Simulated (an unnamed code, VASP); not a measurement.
# Two plane-wave programs on Zr2AlN3

```
CELL_PARAMETERS angstrom
3.13544 0.00000 0.00000
-1.56772 2.71537 0.00000
0.00000 0.00000 7.78119
ATOMIC_POSITIONS crystal
Zr 0.66667 0.33333 0.33198
Zr 0.33333 0.66667 0.66802
Al 0.00000 0.00000 0.00000
N 0.33333 0.66667 0.14369
N 0.00000 0.00000 0.50000
N 0.66667 0.33333 0.85631
```

Alike in both runs: functional PBE; k mesh 12 × 12 × 6; occupations gaussian, width 0.1 eV; no spin polarisation.

The unnamed code relaxed the structure, and its values are those at the end. VASP's run is a single point on that final structure, the one shown.

```csv
,VASP,unnamed code
version,VASP 6.6.1,unnamed code
potentials or method,"VASP PAW PBE potentials, release 64 (Zr_sv, Al, N)","scalar-relativistic, plane waves, PAW"
plane-wave cutoff (eV),520,420
valence electrons in the cell,42,42
```

```csv
,VASP,unnamed code,unnamed code less VASP
gap on the k mesh at the Fermi level (eV),none,none,-
pressure (GPa),0.1,0.0,-0.13
rms of the force components (eV/Å),0.009,0.003,-0.0058
```

A gap of «none» marks a metal or a gap that the smearing closes.

Run times:

- unnamed code: 86 s of wall time on 1 thread of an Intel Xeon at 2.5 GHz (Skylake/Cascade Lake), started by `dft run input.yaml --threads 1 --pin off --max-ram 2560MiB --backend cpu --events-out ev --progress --plain --runs-dir out`.

Each time is that of a single run on a host shared with other jobs, which can slow it. The unnamed code's time covers its whole relaxation, of 4 steps. The unnamed code was a development build. These times show the scale of the cost.
